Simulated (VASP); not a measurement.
A run of VASP 6.6.1 is set up as follows.

Contents of INCAR:

```
ALGO = Normal
EDIFF = 1E-6
ENCUT = 600
GGA = PE
GGA_COMPAT = F
ISIF = 2
ISMEAR = 0
LASPH = T
LCHARG = F
LREAL = F
LWAVE = F
NBANDS = 34
NELM = 120
PREC = Accurate
SIGMA = 0.2
```

The input KPOINTS:

```
k-points
0
Gamma
  3 3 5
```

File POSCAR:

```
TaMo2C3
1.0
    4.3333362143      0.0000000000      0.0000000000
    0.0000000000      4.3333362143      0.0000000000
    0.0000000000      0.0000000000      4.1198255008
Ta Mo C
1 2 3
Direct
    0.0000000000      0.0000000000      0.0000000000
    0.0000000000      0.5000000000      0.5000000000
    0.5000000000      0.0000000000      0.5000000000
    0.0000000000      0.5000000000      0.0000000000
    0.5000000000      0.0000000000      0.0000000000
    0.5000000000      0.5000000000      0.5000000000
```

Potentials or basis: VASP PAW PBE potentials, release 64 (Ta_pv, Mo_sv, C).

The run is started by

```bash
$ cat potpaw_PBE.64/Ta_pv/POTCAR potpaw_PBE.64/Mo_sv/POTCAR potpaw_PBE.64/C/POTCAR > POTCAR
$ mpirun -np 1 vasp_std > vasp.out
```

Estimate the band gap on the k mesh.

zero (an odd number of electrons rules out a gap without spin polarisation).

Predict the pressure.

0.1 GPa.

Caveat: the k points lie up to 0.48 Å⁻¹ apart, too coarse for converged energies and pressures of a metal; spin-orbit coupling is left out, which moves the levels of the heavy elements; an odd number of electrons without spin polarisation forces a metal; a magnetic or distorted state may lie lower.

Cost: the PBE single point behind this (6 atoms in its input) took 57 s (wall time) on one MPI rank of Intel Xeon (Emerald Rapids). The host was shared, so the time is rough.
